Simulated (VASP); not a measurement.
# SnTe (Fm-3m) in VASP: notebook, part 2 of 2

VASP 6.6.1. The steps go on from the part before.

### 3 Single point, PBE

INCAR reads:

```
PREC     = Accurate       # precision mode
ENCUT    = 500            # plane-wave cutoff, eV
EDIFF    = 1E-6           # SCF threshold, eV
ISMEAR   = 0              # smearing method
SIGMA    = 0.01           # smearing width, eV
LREAL    = False          # projectors in reciprocal space
LASPH    = True           # aspherical terms in the spheres
NELM     = 120            # most SCF steps
ALGO     = Normal         # electronic algorithm
ISIF     = 2              # what is computed and relaxed
LWAVE    = False          # write WAVECAR
LCHARG   = False          # write CHGCAR
GGA      = PE             # functional
NBANDS   = 17             # bands
GGA_COMPAT= False
```

KPOINTS reads:

```
Automatic mesh
0
Gamma
  8 8 8
```

POSCAR reads:

```
SnTe
1.0
    0.0000000000      3.2067317715      3.2067317715
    3.2067317715      0.0000000000      3.2067317715
    3.2067317715      3.2067317715      0.0000000000
Sn Te
1 1
Direct
    0.0000000000      0.0000000000      0.0000000000
    0.5000000000      0.5000000000      0.5000000000
```

Potentials or basis: VASP PAW PBE potentials, release 64 (Sn_d, Te).

Run with:

```sh
cat potpaw_PBE.64/Sn_d/POTCAR potpaw_PBE.64/Te/POTCAR > POTCAR
mpirun -np 1 vasp_std > vasp.out
```

OUTCAR:

```text
PREC = Accurate
   ENCUT = 500
   EDIFF = 1E-6
   ISMEAR = 0
   LREAL = False
   LASPH = True
   NELM = 120
   ISIF = 2
   GGA = PE

 ion  position               nearest neighbor table
   1  0.000  0.000  0.000-   2 3.21   2 3.21   2 3.21   2 3.21   2 3.21   2 3.21
   2  0.500  0.500  0.500-   1 3.21   1 3.21   1 3.21   1 3.21   1 3.21   1 3.21

  LATTYP: Found a face centered cubic cell.
 ALAT       =     6.4134635430

  Lattice vectors:

 A1 = (   0.0000000000,   3.2067317715,   3.2067317715)
 A2 = (   3.2067317715,   0.0000000000,   3.2067317715)
 A3 = (   3.2067317715,   3.2067317715,   0.0000000000)

Analysis of symmetry for initial positions (statically):
=====================================================================
 Subroutine PRICEL returns:
 Original cell was already a primitive cell.

 Routine SETGRP: Setting up the symmetry group for a
 face centered cubic supercell.

 Subroutine GETGRP returns: Found 48 space group operations
 (whereof 48 operations were pure point group operations)
 out of a pool of 48 trial point group operations.

The static configuration has the point symmetry O_h .

[... 155 lines left out ...]
  ext. energy  EPLUGINS =         0.00000000
  ---------------------------------------------------
  free energy    TOTEN  =        -7.56376720 eV

  energy without entropy =       -7.56376716  energy(sigma->0) =       -7.56376718

 E-fermi :   6.3308     XC(G=0):  -9.2586

 val. band max:        6.3030125446   @ k =   0.5000   0.0000   0.0000
 cond. band min:       6.3586033987   @ k =   0.5000   0.0000   0.0000
 fundamental gap:      0.0555908541
 Fermi energy:         6.3308079809

 k-point     1 :       0.0000    0.0000    0.0000
  band No.  band energies     occupation
      1     -15.5753      2.00000
      2     -15.5753      2.00000
      3     -15.5723      2.00000
      4     -15.5723      2.00000
      5     -15.5723      2.00000
      6      -6.1092      2.00000
[... 457 lines left out ...]
      4     -15.5682      2.00000
      5     -15.5658      2.00000
      6      -4.8000      2.00000
[... 9 lines left out ...]
     16      15.6145      0.00000
     17      15.7069      0.00000

 [... further k-points ...]
[... 5 lines left out ...]
  --------------------------------------------------------------------------------------
  -------------------------------------------------------------------------------------
  Total       -0.0316584     -0.0316584     -0.0316584      0.0000000      0.0000000      0.0000000
  in kB       -0.7690990     -0.7690990     -0.7690990      0.0000000      0.0000000      0.0000000
  external PRESSURE =      -0.7690990 kB  Pullay stress =       0.0000000 kB

 VOLUME and BASIS-vectors are now :
 -----------------------------------------------------------------------------
  energy-cutoff  :      500.00
  volume of cell :       65.95
      direct lattice vectors                 reciprocal lattice vectors
     0.000000000  3.206731771  3.206731771    -0.155921990  0.155921990  0.155921990
     3.206731771  0.000000000  3.206731771     0.155921990 -0.155921990  0.155921990
     3.206731771  3.206731771  0.000000000     0.155921990  0.155921990 -0.155921990

 POSITION                                       TOTAL-FORCE (eV/Angst)
 -----------------------------------------------------------------------------------
      0.00000      0.00000      0.00000        -0.000000      0.000000     -0.000000
      3.20673      3.20673      3.20673         0.000000      0.000000      0.000000
 -----------------------------------------------------------------------------------
    total drift:                               -0.000000      0.000000      0.000000

  FREE ENERGIE OF THE ION-ELECTRON SYSTEM (eV)
  ---------------------------------------------------
  free  energy   TOTEN  =        -7.5637671970 eV

  energy  without entropy=       -7.5637671581  energy(sigma->0) =       -7.56376718
```

stdout:

```text
POSCAR found type information on POSCAR SnTe
 POSCAR found :  2 types and       2 ions
 scaLAPACK will be used
 LDA part: xc-table for (Slater+PW92), standard interpolation
 POSCAR, INCAR and KPOINTS ok, starting setup
 FFT: planning ... GRIDC
 FFT: planning ... GRID_SOFT
 FFT: planning ... GRID
 WAVECAR not read
 entering main loop
```

Wall time 17 s (1 thread of Intel Xeon 8481C, shared host); peak memory 0.22 GiB.

What came out:

| Quantity | Value |
| --- | --- |
| Free energy | -7.5638 eV |
| Pressure | -0.1 GPa |
| Band gap on the k mesh | 0.06 eV |

Caveat: semilocal functionals underestimate gaps, and a narrow one can read as zero; spin-orbit coupling is left out, which moves the levels of the heavy elements. A k mesh can miss the band edges.
